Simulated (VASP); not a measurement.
The system is Mg.

```
CELL_PARAMETERS angstrom
1.67599 -2.90274 0.00000
1.67599 2.90274 0.00000
0.00000 0.00000 5.50885
ATOMIC_POSITIONS crystal
Mg 0.83344 0.16656 0.25000
Mg 0.16656 0.83344 0.75000
```

- Program: VASP 6.6.1
- Task: relaxation of cell and atoms
- Functional: PBE
- Potentials or basis: VASP PAW PBE potentials, release 64 (Mg)
- Cutoff: 600 eV
- k mesh: 15 × 15 × 8
- Occupations: gaussian, width 0.1 eV
- Spin: no spin polarisation

At the start: pressure -4.2 GPa; volume 26.80 Å³/atom.

Q: Where does the relaxation end?

A: Over 6 steps the energy falls by 60.4 meV/atom and the volume is 22.83 Å³/atom (-14.8 %); space group P6_3/mmc (No. 194, to 0.1 Å) before and after.

Step by step:
```
step  energy change (eV)  largest force (eV/Å)  pressure (GPa)  volume (Å³)
   1              0.0000                0.0006           -4.16        53.60
   2             -0.1029                0.0007           -1.84        48.38
   3             -0.1195                0.0008           -0.18        45.94
   4             -0.1196                0.0008            0.06        45.64
   5             -0.1204                0.0007            0.05        45.65
   6             -0.1208                0.0006            0.05        45.65
```

Final structure:
```
Mg
1.0
     1.60186   -2.77479    0.00000
     1.60186    2.77479    0.00000
     0.00000    0.00000    5.13541
Mg
2
Direct
  0.83342 0.16658 0.25000
  0.16658 0.83342 0.75000
```

Cost: the PBE cell relaxation behind this (2 atoms in its input) took 5.9 min (wall time) on one MPI rank of AMD EPYC 7R43 (Zen 3). The command was `mpirun -np 1 vasp_std > vasp.out`. The host was shared with other jobs, which can slow a run.
